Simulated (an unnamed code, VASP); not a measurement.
# InRu2 in VASP and in the unnamed code

```
In Ru
1.0
     1.44106   -6.20713    0.00000
     1.44106    6.20713    0.00000
     0.00000    0.00000    2.80378
In Ru
1 2
Direct
  0.00000 0.00000 0.50000
  0.66903 0.33097 0.00000
  0.33097 0.66903 0.00000
```

Change from the starting cell: the structure that the rattled cell fell into.

Alike in both runs: task single point; functional PBE; k mesh 6 × 6 × 6; occupations gaussian, width 0.1 eV; collinear spin.

```csv
,VASP,unnamed code
version,VASP 6.6.1,unnamed code
potentials or method,"VASP PAW PBE potentials, release 64 (In_d, Ru_pv)","scalar-relativistic, plane waves, PAW"
plane-wave cutoff (eV),500,420
valence electrons in the cell,41,45
```

The unnamed code gave:

```
gap on the k mesh at the Fermi level (eV)                     : none
pressure (GPa)                                                : 0.1
traceless stress, the component that is largest in VASP (GPa) : -0.69
rms of the force components (eV/Å)                            : 0.037
net moment per atom (μB)                                      : 0.00
```

Question: Estimate VASP's values.

Answer: gap on the k mesh at the Fermi level (eV): none; pressure (GPa): 0.2; traceless stress, the component that is largest in VASP (GPa): -0.65; rms of the force components (eV/Å): 0.034; net moment per atom (μB): 0.00.

Atom by atom the forces differ by 0.003 eV/Å (rms over components). A gap of «none» marks a metal or a gap that the smearing closes. VASP's potentials hold 41 valence electrons a cell and the unnamed code's 45, so a difference there can come from the potentials and not from the codes. The unnamed code's warnings: seeded moment not kept.

The k mesh is coarse, so the values compare programs but aren't converged.

How long it took:

|  | VASP | unnamed code |
| --- | --- | --- |
| wall time | not given | 12 s |
| run on | 1 core | 1 thread |
| processor | Intel Xeon Platinum 8259CL (Skylake/Cascade Lake) | Intel Xeon Platinum 8581C (Emerald Rapids) |
| launch command | `mpirun -np 1 vasp_std > vasp.out` | `dft run input.yaml --threads 1 --pin off --max-ram 2560MiB --backend cpu --events-out ev --progress --plain --runs-dir out` |

Each run was timed once on a shared host, so it is rough. A run may also have computed things that aren't shown. The unnamed code was a development build. These times show the scale of the cost.
